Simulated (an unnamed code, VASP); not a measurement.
## Hf in VASP and in the unnamed code

```
CELL_PARAMETERS angstrom
3.11840 0.00000 0.00000
-1.55920 2.70061 0.00000
0.00000 0.00000 4.94755
ATOMIC_POSITIONS crystal
Hf 0.33333 0.66667 0.25000
Hf 0.66667 0.33333 0.75000
```

Alike in both runs: task single point; functional LDA; k mesh 12 × 12 × 7; occupations methfessel-paxton of order 1, width 1 eV; no spin polarisation.

```csv
,VASP,unnamed code
version,VASP 6.6.1,unnamed code
potentials or method,"VASP PAW LDA potentials, release 64 (Hf_pv), cutoff 520 eV","plane waves (420 eV) with PAW, scalar-relativistic"
valence electrons in the cell,20,52
```

|  | VASP | unnamed code | unnamed code less VASP |
| --- | --- | --- | --- |
| pressure (GPa) | -0.2 | -0.3 | -0.08 |
| traceless stress, the component that is largest in VASP (GPa) | 0.72 | 0.73 | +0.005 |

LDA's correlation is that of Perdew and Zunger in VASP and of Perdew and Wang (1992) in the unnamed code. VASP's potentials hold 20 valence electrons a cell and the unnamed code's 52, so a difference there can come from the potentials and not from the codes.

Spin-orbit coupling is off throughout.

Time and hardware:

- unnamed code: 2.8 s of wall time on 2 threads of an Arm Neoverse V2, started by `dft run input.yaml --threads 2 --pin off --max-ram 5120MiB --backend cpu --events-out ev --progress --plain --runs-dir out`.

Each run was timed once on a shared host, so it is rough. A run may also have computed things that aren't shown. The unnamed code was a development build.
